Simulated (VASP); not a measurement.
Input of a VASP 6.6.1 run:

INCAR

```
PREC = Accurate
ENCUT = 520
EDIFF = 1E-6
ISMEAR = -1
SIGMA = 0.17
LREAL = Auto
LASPH = T
NELM = 100
ALGO = Normal
ISIF = 2
LWAVE = F
LCHARG = F
GGA = PE
IVDW = 12
NBANDS = 110
```

File KPOINTS:

```
Automatic mesh
0
Gamma
  2 2 2
```

POSCAR

```
Cr
1.0
    6.0346920000      0.0000000000      0.0000000000
    0.0000000000      6.0346920000      0.0000000000
    0.0000000000      0.0000000000      6.0346920000
Cr
16
Direct
   -0.0268116418      0.0134058209      0.0280213141
    0.4678283498     -0.0151954731      0.0395380576
   -0.0536729961      0.4874979535      0.0213929725
   -0.0149137686      0.0125607073      0.5080126707
    0.2178735882      0.1934150078      0.2594332901
    0.4216619506      0.4996278186     -0.0010439638
    0.4685574674      0.0206307132      0.5481804208
    0.7360110508      0.2561191193      0.2572790790
   -0.0539712714      0.5280799749      0.5000752317
    0.2344278714      0.6984780665      0.2694420859
    0.2509490128      0.2155370978      0.7530458887
    0.5034556859      0.4624925348      0.4946565624
    0.7162088803      0.7219921083      0.2648685302
    0.7584479871      0.2464583114      0.7958318337
    0.2278492423      0.7043275779      0.7068132060
    0.7393749341      0.7284050288      0.7297638388
```

Potentials or basis: VASP PAW PBE potentials, release 64 (Cr_pv).

The run is started by

```bash
$ cat potpaw_PBE.64/Cr_pv/POTCAR > POTCAR
$ mpirun -np 1 vasp_std > vasp.out
```

Task: What does it give for the largest force?

Result: 1.890 eV/Å.

Task: What does it give for the band gap on the k mesh?

Result: Zero (bands 96 and 97 overlap by 0.35 eV).

Task: Estimate the dispersion energy per atom.

Result: -0.414 eV.

Forces on the atoms (eV/Å):
```
Cr  -0.175 -0.969 -0.540
Cr   0.199 -0.030 -0.540
Cr   0.556  0.415 -0.401
Cr  -0.484 -0.553  0.336
Cr   0.347  1.178 -0.193
Cr   1.308 -0.337  0.355
Cr   0.664 -1.313 -1.041
Cr  -0.478 -1.165  0.359
Cr   1.124 -1.441  0.484
Cr  -0.038  0.917 -0.747
Cr  -0.967  0.507  0.537
Cr  -1.252  1.106  0.320
Cr   0.212  0.959 -0.649
Cr  -0.782 -0.550 -1.028
Cr   0.283  0.791  1.580
Cr  -0.515  0.484  1.168
```

Caveat: the k points lie up to 0.52 Å⁻¹ apart; the run has no spin polarisation; forces of over 1 eV/Å act on the atoms, so gaps and moduli don't describe the material at rest. Spin polarisation is off, so any magnetic state and its effect on volume and gap are missing.

Cost: the PBE+D3(BJ) single point behind this (16 atoms in its input) took 14 min on one MPI rank of Intel Xeon Platinum 8488C (Sapphire Rapids). The host was shared with other jobs, which can slow a run.
